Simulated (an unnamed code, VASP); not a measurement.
**Two plane-wave programs on SiC**

Contents of INCAR:

```
SYSTEM = SiC
PREC = Accurate
ENCUT = 600
EDIFF = 1E-6
ISMEAR = -1
SIGMA = 0.02
LREAL = .FALSE.
LASPH = .TRUE.
NELM = 80
ALGO = Normal
ISIF = 3
LWAVE = .FALSE.
LCHARG = .FALSE.
IBRION = 2
NSW = 60
EDIFFG = -0.005
```

Contents of KPOINTS:

```
Automatic mesh
0
G
  13 13 13
  0 0 0
```

The input POSCAR:

```
SiC
1.0
    0.0000000000      2.1616189057      2.1616189057
    2.1616189057      0.0000000000      2.1616189057
    2.1616189057      2.1616189057      0.0000000000
Si C
1 1
Direct
    0.0000000000      0.0000000000      0.0000000000
    0.2500000000      0.2500000000      0.2500000000
```

Input for the unnamed code:

```yaml
crystal:
  lattice:
    - [0.0, 2.1616189057, 2.1616189057]
    - [2.1616189057, 0.0, 2.1616189057]
    - [2.1616189057, 2.1616189057, 0.0]
  atoms:
    - { symbol: Si, position: [0.0, 0.0, 0.0] }
    - { symbol: C, position: [0.25, 0.25, 0.25] }
kpoints:
  mp_grid: { grid: [13, 13, 13] }
scf:
  occupations: { method: fermi_dirac, width: 0.02 }
hamiltonian:
  xc: lda
  pseudopotentials: { kind: paw }
output:
  forces: true
  stress: true
relax:
  f_tol: 0.005
  max_steps: 40
  cell: {}
```

Alike in both runs: task relaxation of cell and atoms; functional LDA; k mesh 13 × 13 × 13; occupations fermi-dirac, width 0.02 eV; no spin polarisation.

|  | VASP | unnamed code |
| --- | --- | --- |
| version | VASP 6.6.1 | unnamed code |
| potentials or method | VASP PAW LDA potentials, release 64 (Si, C) | PAW with the unnamed code's default frozen-core files, scalar-relativistic |
| plane-wave cutoff (eV) | 600 | 420 |
| valence electrons in the cell | 8 | 8 |

|  | VASP | unnamed code | unnamed code less VASP |
| --- | --- | --- | --- |
| relaxed volume (Å³/atom) | 10.15 | 10.14 | -0.012 |
| relaxed length of the cell vector where the two differ most in proportion (Å) | 3.062 | 3.061 | -0.0012 |

LDA's correlation is that of Perdew and Zunger in VASP and of Perdew and Wang (1992) in the unnamed code.

How long it took:

- unnamed code: 3.3 s of wall time on 2 threads of an Arm Neoverse V2, started by `dft run input.yaml --threads 2 --pin off --max-ram 4096MiB --backend cpu --events-out ev --progress --plain --runs-dir out`.

Each time is that of a single run on a shared host, so it is rough. The unnamed code's time covers its whole relaxation, of 4 steps. The unnamed code was a development build. These times show the scale of the cost.
